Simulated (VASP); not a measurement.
Wanted: the native input for a VASP 6.6.1 run.

* Task: single point
* Functional: PBE
* Dispersion: D3(BJ)
* Potentials or basis: VASP PAW PBE potentials, release 64 (Si, Ge_d)
* Cutoff: 410 eV
* k mesh: 9 × 9 × 1
* Occupations: gaussian, width 0.1 eV
* Spin: no spin polarisation
* Dipole correction: yes
* Further INCAR settings: ALGO = Normal; EDIFF = 1e-06; NBANDS = 26; NELMDL = -8

The structure of SiGe lies in POSCAR:

```
SiGe
1.0
    3.9206516688      0.0000000000      0.0000000000
   -1.9603258344      3.3953839446      0.0000000000
    0.0000000000      0.0000000000     18.6760188852
Si Ge
2 2
Direct
    0.3333333333      0.6666666667      0.2724354411
    0.0000000000      1.0000000000      0.4913262801
    0.6666666667      0.3333333333      0.2409507094
    0.3333333333      0.6666666667      0.4598415484
```

The input as run:

INCAR

```
SYSTEM = SiGe
ALGO     = Normal         ! electronic algorithm
DIPOL    = 0.5 0.5 0.366
EDIFF    = 1E-6           ! SCF threshold, eV
ENCUT    = 410            ! plane-wave cutoff, eV
GGA      = PE             ! functional
GGA_COMPAT= .FALSE.      
IDIPOL   = 3            
ISIF     = 2              ! what is computed and relaxed
ISMEAR   = 0              ! smearing method
IVDW     = 12             ! dispersion correction
LASPH    = .TRUE.         ! aspherical terms in the spheres
LCHARG   = .FALSE.        ! write CHGCAR
LDIPOL   = .TRUE.       
LREAL    = .FALSE.        ! projectors in reciprocal space
LWAVE    = .FALSE.        ! write WAVECAR
NBANDS   = 26             ! bands
NELM     = 120            ! most SCF steps
NELMDL   = -8           
PREC     = Accurate       ! precision mode
SIGMA    = 0.1            ! smearing width, eV
```

KPOINTS

```
k-points
0
G
  9 9 1
  0 0 0
```

Potentials or basis: VASP PAW PBE potentials, release 64 (Si, Ge_d).

Launch:

```bash
$ cat potpaw_PBE.64/Si/POTCAR potpaw_PBE.64/Ge_d/POTCAR > POTCAR
$ mpirun -np 1 vasp_std > vasp.out
```

Results of the run:

* Largest force: 0.442 eV/Å
* Band gap on the k mesh: 0.02 eV
* Dispersion energy per atom: -0.236 eV

Caveat: semilocal functionals underestimate gaps, and a narrow one can read as zero.

Run time: 110 s on 1 thread of Intel(R) Xeon(R) Processor (Emerald Rapids), on a shared host, peak memory 0.32 GiB.
